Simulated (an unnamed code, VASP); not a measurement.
ReB: VASP beside the unnamed code

```
CELL_PARAMETERS angstrom
2.83891 0.00000 0.00000
0.00000 2.83891 0.00000
0.00000 0.00000 5.89162
ATOMIC_POSITIONS crystal
Re 0.50000 0.50000 0.21473
Re 0.50000 0.50000 0.78527
B 0.00000 0.50000 0.50000
B 0.50000 0.00000 0.50000
```

Alike in both runs: functional PBE; k mesh 16 × 16 × 8; occupations gaussian, width 0.1 eV; no spin polarisation.

The unnamed code relaxed the structure, and its values are those at the end. VASP's run is a single point on that final structure, the one shown.

|  | VASP | unnamed code |
| --- | --- | --- |
| version | VASP 6.6.1 | unnamed code |
| potentials or method | VASP PAW PBE potentials, release 64 (Re_sv_GW, B) | scalar-relativistic, plane waves, PAW |
| plane-wave cutoff (eV) | 560 | 420 |
| valence electrons in the cell | 36 | 36 |

```tsv
	VASP	unnamed code	unnamed code less VASP
gap on the k mesh at the Fermi level (eV)	none	none	-
pressure (GPa)	-0.8	0.0	+0.83
rms of the force components (eV/Å)	0.006	0.000	-0.0054
```

A gap of «none» marks a metal or a gap that the smearing closes.

Spin-orbit coupling is off throughout.

How long it took:

- unnamed code: 139 s of wall time on 1 thread of an Intel Xeon at 2.7 GHz, started by `dft run input.yaml --threads 1 --pin off --max-ram 2560MiB --backend cpu --events-out ev --progress --plain --runs-dir out`.

Each run was timed once on a host shared with other jobs, which can slow it. The unnamed code's time covers its whole relaxation, of 8 steps. The unnamed code was a development build.
